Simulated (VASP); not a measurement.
# Au (P6_3/mmc) in VASP: single point with PBE

Aim: the single point of Au with PBE.

All numbers are computed with VASP 6.6.1; they aren't measurements. Logs are shortened: lines on timing, memory, paths and dates and some standing lists are left out, and cuts for length are marked.

**1. The cell of the first run**

It takes space group P6_3/mmc (No. 194, hexagonal). The conventional cell has a = 2.936 Å, b = 2.936 Å, c = 14.444 Å, α = 90.00°, β = 90.00°, γ = 120.00°. Within 3.9 Å of Au (site symmetry -6m2) lie 12 Au at 2.94 to 2.95 Å. Within 3.9 Å of Au (site symmetry 3m) lie 12 Au at 2.94 to 2.95 Å.

This isn't the form of Au at room conditions, which is fcc.

**2. Single point, PBE**

Input file INCAR:

```
SYSTEM = Au
PREC = Accurate
ENCUT = 520
EDIFF = 1E-6
ISMEAR = 0
SIGMA = 0.1
LREAL = .False.
LASPH = .True.
NELM = 80
ALGO = Fast
ISIF = 2
LWAVE = .False.
LCHARG = .True.
GGA = PE
LVHAR = .True.
NBANDS = 42
KPAR = 4
```

Input file KPOINTS:

```
regular mesh
0
Gamma
  30 30 8
  0 0 0
```

Input file POSCAR:

```
Au
1.0
    2.9362668060      0.0000000000      0.0000000000
   -1.4681334030      2.5428816463      0.0000000000
    0.0000000000      0.0000000000     14.4441082055
Au
6
Direct
    0.0000000000      0.0000000000      0.0000000000
    0.3333333333      0.6666666667      0.1669095191
    0.6666666667      0.3333333333      0.3330904809
    0.0000000000      0.0000000000      0.5000000000
    0.6666666667      0.3333333333      0.6669095191
    0.3333333333      0.6666666667      0.8330904809
```

Potentials or basis: VASP PAW PBE potentials, release 64 (Au).

Command:

```sh
cat potpaw_PBE.64/Au/POTCAR > POTCAR
mpirun -np 4 vasp_std > vasp.out
```

OUTCAR:

```text
SYSTEM = Au
   PREC = Accurate
   ENCUT = 520
   EDIFF = 1E-6
   ISMEAR = 0
   LREAL = .False.
   LASPH = .True.
   NELM = 80
   ISIF = 2
   GGA = PE

 ion  position               nearest neighbor table
   1  0.000  0.000  0.000-   2 2.95   6 2.95   2 2.95   6 2.95   2 2.95   6 2.95
   2  0.333  0.667  0.167-   3 2.94   3 2.94   3 2.94   1 2.95   1 2.95   1 2.95
   3  0.667  0.333  0.333-   2 2.94   2 2.94   2 2.94   4 2.95   4 2.95   4 2.95
   4  0.000  0.000  0.500-   3 2.95   5 2.95   3 2.95   5 2.95   3 2.95   5 2.95
   5  0.667  0.333  0.667-   6 2.94   6 2.94   6 2.94   4 2.95   4 2.95   4 2.95
   6  0.333  0.667  0.833-   5 2.94   5 2.94   5 2.94   1 2.95   1 2.95   1 2.95

  LATTYP: Found a hexagonal cell.
 ALAT       =     2.9362668060
 C/A-ratio  =     4.9192083553

  Lattice vectors:

 A1 = (   2.9362668060,   0.0000000000,   0.0000000000)
 A2 = (  -1.4681334030,   2.5428816463,   0.0000000000)
 A3 = (   0.0000000000,   0.0000000000,  14.4441082055)

Analysis of symmetry for initial positions (statically):
=====================================================================
 Subroutine PRICEL returns:
 Original cell was already a primitive cell.

 Routine SETGRP: Setting up the symmetry group for a
 hexagonal supercell.

 Subroutine GETGRP returns: Found 24 space group operations
 (whereof 12 operations were pure point group operations)
 out of a pool of 24 trial point group operations.

The static configuration has the point symmetry D_3h.
 The point group associated with its full space group is D_6h.

Analysis of symmetry for dynamics (positions and initial velocities):
=====================================================================
 Subroutine PRICEL returns:
 Original cell was already a primitive cell.

 Routine SETGRP: Setting up the symmetry group for a
 hexagonal supercell.

 Subroutine GETGRP returns: Found 24 space group operations
 (whereof 12 operations were pure point group operations)
 out of a pool of 24 trial point group operations.

The dynamic configuration has the point symmetry D_3h.
 The point group associated with its full space group is D_6h.

 Subroutine INISYM returns: Found 24 space group operations
 (whereof 12 operations are pure point group operations),
 and found     1 'primitive' translations

----------------------------------------------------------------------------------------

                                     Primitive cell

  volume of cell :     107.8481

  direct lattice vectors                    reciprocal lattice vectors
     2.936266806  0.000000000  0.000000000     0.340568506  0.196627319  0.000000000
    -1.468133403  2.542881646  0.000000000     0.000000000  0.393254637  0.000000000
     0.000000000  0.000000000 14.444108205     0.000000000  0.000000000  0.069232381

  length of vectors
     2.936266806  2.936266806 14.444108205     0.393254637  0.393254637  0.069232381

  position of ions in fractional coordinates (direct lattice)
     0.000000000  0.000000000  0.000000000
     0.333333333  0.666666667  0.166909519
     0.666666667  0.333333333  0.333090481
     0.000000000  0.000000000  0.500000000
     0.666666667  0.333333333  0.666909519
     0.333333333  0.666666667  0.833090481

  ion indices of the primitive-cell ions
   primitive index   ion index
                 1           1
                 2           2
                 3           3
                 4           4
                 5           5
                 6           6

----------------------------------------------------------------------------------------

 KPOINTS: regular mesh

Automatic generation of k-mesh.
 Grid dimensions read from file:
 generate k-points for:   30   30    8

 Generating k-lattice:

  Cartesian coordinates                     Fractional coordinates (reciprocal lattice)
     0.011352284  0.006554244  0.000000000     0.033333333 -0.000000000  0.000000000
     0.000000000  0.013108488  0.000000000     0.000000000  0.033333333  0.000000000
     0.000000000  0.000000000  0.008654048     0.000000000  0.000000000  0.125000000

  Length of vectors
     0.013108488  0.013108488  0.008654048

  Shift w.r.t. Gamma in fractional coordinates (k-lattice)
     0.000000000  0.000000000  0.000000000

 Subroutine IBZKPT returns following result:
 ===========================================

 Found    455 irreducible k-points:

 Following reciprocal coordinates:
            Coordinates               Weight
  0.000000  0.000000  0.000000      1.000000
  0.033333 -0.000000  0.000000      6.000000
  0.066667  0.000000  0.000000      6.000000
  0.100000 -0.000000  0.000000      6.000000
  0.133333 -0.000000  0.000000      6.000000
  0.166667  0.000000  0.000000      6.000000
[... 16 lines left out ...]
  0.233333  0.033333  0.000000     12.000000
  0.266667  0.033333  0.000000     12.000000
 [... further k-points ...]
   k-points           NKPTS =    455   k-points in BZ     NKDIM =    455   number of bands    NBANDS=     42
   number of dos      NEDOS =    301   number of ions     NIONS =      6
   total plane-waves  NPLWV =  62208
   dimension x,y,z NGX =    24 NGY =   24 NGZ =  108
   dimension x,y,z NGXF=    48 NGYF=   48 NGZF=  216
   ions per type =               6
   NGX,Y,Z   is equivalent  to a cutoff of  13.59, 13.59, 12.43 a.u.
   NGXF,Y,Z  is equivalent  to a cutoff of  27.18, 27.18, 24.86 a.u.
 SYSTEM =  Au
   PREC   = accura    normal or accurate (medium, high low for compatibility)
   ISTART =      0    job   : 0-new  1-cont  2-samecut
   ICHARG =      2    charge: 1-file 2-atom 10-const
   ISPIN  =      1    spin polarized calculation?
   LNONCOLLINEAR =      F non collinear calculations
   LSORBIT =      F    spin-orbit coupling
   LASPH  =      T    aspherical Exc in radial PAW
   ENCUT  =  520.0 eV  38.22 Ry    6.18 a.u.   5.46  5.46 26.86*2*pi/ulx,y,z
   NELM   =     80;   NELMIN=  2; NELMDL= -5     # of ELM steps
   EDIFF  = 0.1E-05   stopping-criterion for ELM
   LREAL  =      F    real-space projection
   EDIFFG = 0.1E-04   stopping-criterion for IOM
   NSW    =      0    number of steps for IOM
   IBRION =     -1    ionic relax: 0-MD 1-quasi-New 2-CG
   NFREE  =      0    steps in history (QN), initial steepest desc. (CG)
   ISIF   =      2    stress and relaxation
   ISYM   =      2    0-nonsym 1-usesym 2-fastsym
   POTIM  = 0.5000    time-step for ionic-motion
   TEBEG  =    0.0;   TEEND  =   0.0 temperature during run
   PSTRESS=    0.0 pullay stress
   NELECT =      66.0000    total number of electrons
   NUPDOWN=      -1.0000    fix difference up-down
   EMIN   =  10.00;   EMAX   =-10.00  energy-range for DOS
   EFERMI =   0.00;   METHOD = LEGACY
   ISMEAR =     0;   SIGMA  =   0.10  broadening in eV -4-tet -1-fermi 0-gaus
   EFERMI_NEDOS =   21; number of points for ismear=-14 and -15
   IALGO  =     68    algorithm
   IMIX   =      4    mixing-type and parameters
     AMIX     =   0.40;   BMIX     =  1.00
     AMIX_MAG =   1.60;   BMIX_MAG =  1.00
  volume/ion in A,a.u.               =      17.97       121.30
  Fermi-wavevector in a.u.,A,eV,Ry     =   1.389906  2.626541 26.284251  1.931838
  Thomas-Fermi vector in A             =   2.513892
   LORBIT       =      0    0 simple, 1 ext, 2 COOP (PROOUT), +10 PAW based schemes
   GGA     = PE    functional components
   LHFCALC =     F    Hartree Fock is set to
   AEXX    =    0.0000 exact exchange contribution
   IVDW    =     0    specifies the selected vdW correction
   LEPSILON=     F    determine dielectric tensor
   LRPA    =     F    only Hartree local field effects (RPA)
 non-spin polarized calculation
 RMM-DIIS sequential band-by-band and
 Gauss-broadening in eV      SIGMA  =   0.10
  energy-cutoff  :      520.00
  volume of cell :      107.85
 maximum number of plane-waves:      2976
 NGX is ok and might be reduce to    24

 number of electron      66.0000002 magnetization

 Free energy of the ion-electron system (eV)
  ---------------------------------------------------
  ext. energy  EPLUGINS =         0.00000000
  ---------------------------------------------------
  free energy    TOTEN  =       -19.31718907 eV

  energy without entropy =      -19.30998999  energy(sigma->0) =      -19.31358953

 E-fermi :   8.5977     XC(G=0): -12.3994

 val. band max:        8.5929095091   @ k =   0.4333   0.0333   0.3750
 cond. band min:       8.5998277672   @ k =   0.4000   0.1000   0.1250
 fundamental gap:      0.0069182581
 Fermi energy:         8.5976685212

 k-point     1 :       0.0000    0.0000    0.0000
  band No.  band energies     occupation
      1      -0.6947      2.00000
      2       0.1586      2.00000
      3       0.1847      2.00000
      4       1.5943      2.00000
      5       1.5994      2.00000
      6       1.7566      2.00000
[... 34 lines left out ...]
     41      22.3821      0.00000
     42      22.8104      0.00000

 k-point     2 :       0.0333   -0.0000    0.0000
  band No.  band energies     occupation
      1      -0.6616      2.00000
      2       0.1903      2.00000
      3       0.2164      2.00000
      4       1.6252      2.00000
      5       1.6301      2.00000
      6       1.7838      2.00000
[... 34 lines left out ...]
     41      22.4072      0.00000
     42      22.8429      0.00000

 k-point     3 :       0.0667    0.0000    0.0000
  band No.  band energies     occupation
      1      -0.5627      2.00000
      2       0.2842      2.00000
      3       0.3103      2.00000
      4       1.7165      2.00000
      5       1.7206      2.00000
      6       1.8637      2.00000
[... 34 lines left out ...]
     41      22.4714      0.00000
     42      22.8869      0.00000

 k-point     4 :       0.1000   -0.0000    0.0000
  band No.  band energies     occupation
      1      -0.4005      2.00000
      2       0.4368      2.00000
      3       0.4627      2.00000
      4       1.8631      2.00000
      5       1.8655      2.00000
      6       1.9915      2.00000
[... 844 lines left out ...]
     41      19.8575      0.00000
     42      19.8659      0.00000

 k-point    23 :       0.2333    0.0333    0.0000
  band No.  band energies     occupation
      1       0.9598      2.00000
      2       1.5633      2.00000
      3       1.5931      2.00000
      4       2.5611      2.00000
      5       2.6710      2.00000
      6       2.8336      2.00000
[... 34 lines left out ...]
     41      18.8100      0.00000
     42      18.8498      0.00000

 k-point    24 :       0.2667    0.0333    0.0000
  band No.  band energies     occupation
      1       1.2955      2.00000
      2       1.7704      2.00000
      3       1.8196      2.00000
      4       2.5429      2.00000
      5       2.6478      2.00000
      6       2.8665      2.00000
[... 34 lines left out ...]
     41      18.0147      0.00000
     42      18.1880      0.00000

 [... further k-points ...]

------------------------ aborting loop because EDIFF is reached ----------------------------------------

  FORCE on cell =-STRESS in cart. coord.  units (eV):
  Direction    XX          YY          ZZ          XY          YZ          ZX
  --------------------------------------------------------------------------------------
  -------------------------------------------------------------------------------------
  Total       -0.2521474     -0.2521474      0.0212790      0.0000000     -0.0000000      0.0000000
  in kB       -3.7458696     -3.7458696      0.3161178      0.0000000     -0.0000000      0.0000000
  external PRESSURE =      -2.3918738 kB  Pullay stress =       0.0000000 kB

 VOLUME and BASIS-vectors are now :
 -----------------------------------------------------------------------------
  energy-cutoff  :      520.00
  volume of cell :      107.85
      direct lattice vectors                 reciprocal lattice vectors
     2.936266806  0.000000000  0.000000000     0.340568506  0.196627319  0.000000000
    -1.468133403  2.542881646  0.000000000     0.000000000  0.393254637  0.000000000
     0.000000000  0.000000000 14.444108205     0.000000000  0.000000000  0.069232381

 POSITION                                       TOTAL-FORCE (eV/Angst)
 -----------------------------------------------------------------------------------
      0.00000      0.00000      0.00000        -0.000000      0.000000      0.000000
     -0.00000      1.69525      2.41086        -0.000000     -0.000000      0.004595
      1.46813      0.84763      4.81119         0.000000      0.000000     -0.004595
      0.00000      0.00000      7.22205        -0.000000      0.000000      0.000000
      1.46813      0.84763      9.63291        -0.000000      0.000000      0.004595
     -0.00000      1.69525     12.03325         0.000000     -0.000000     -0.004595
 -----------------------------------------------------------------------------------
    total drift:                               -0.000000      0.000000      0.000000

  FREE ENERGIE OF THE ION-ELECTRON SYSTEM (eV)
  ---------------------------------------------------
  free  energy   TOTEN  =       -19.3171890682 eV

  energy  without entropy=      -19.3099899871  energy(sigma->0) =      -19.31358953
```

Run time: 13 min. Hardware: 4 MPI ranks of Oxide Virtual Turin-like, shared host; peak memory 1.3 GiB.

What came out:

```yaml
Free_energy: -19.3172 eV
Pressure: -0.2 GPa
Largest_force: 0.005 eV/Å
Band_gap_on_the_k_mesh: zero (bands 33 and 34 overlap by 5.12 eV)
```

Forces on the atoms (eV/Å):
```
Au   0.000  0.000  0.000
Au   0.000  0.000  0.005
Au   0.000  0.000 -0.005
Au   0.000  0.000  0.000
Au   0.000  0.000  0.005
Au   0.000  0.000 -0.005
```

Stress tensor (GPa, compression positive):
```
-0.37  0.00  0.00
 0.00 -0.37  0.00
 0.00  0.00  0.03
```

Levels at points of the mesh, in eV from the Fermi level:
| k point | band 31 | band 32 | band 33 | band 34 | band 35 | band 36 | band 37 | band 38 |
| --- | --- | --- | --- | --- | --- | --- | --- | --- |
| (0.00, 0.00, 0.00) | -2.49 | -2.34 | -2.34 | -1.99 | -1.99 | -0.73 | 2.74 | 7.48 |
| (0.50, 0.00, 0.00) | -0.29 | 0.35 | 0.68 | 0.97 | 1.18 | 1.27 | 3.34 | 3.51 |
| (0.00, 0.00, 0.50) | -2.11 | -2.11 | -2.11 | -2.11 | -2.03 | -2.03 | 4.48 | 4.48 |
| (0.50, 0.00, 0.50) | -0.10 | -0.10 | 0.87 | 0.87 | 1.24 | 1.24 | 3.29 | 3.29 |

Caveat: spin-orbit coupling is left out, which moves the levels of the heavy elements.
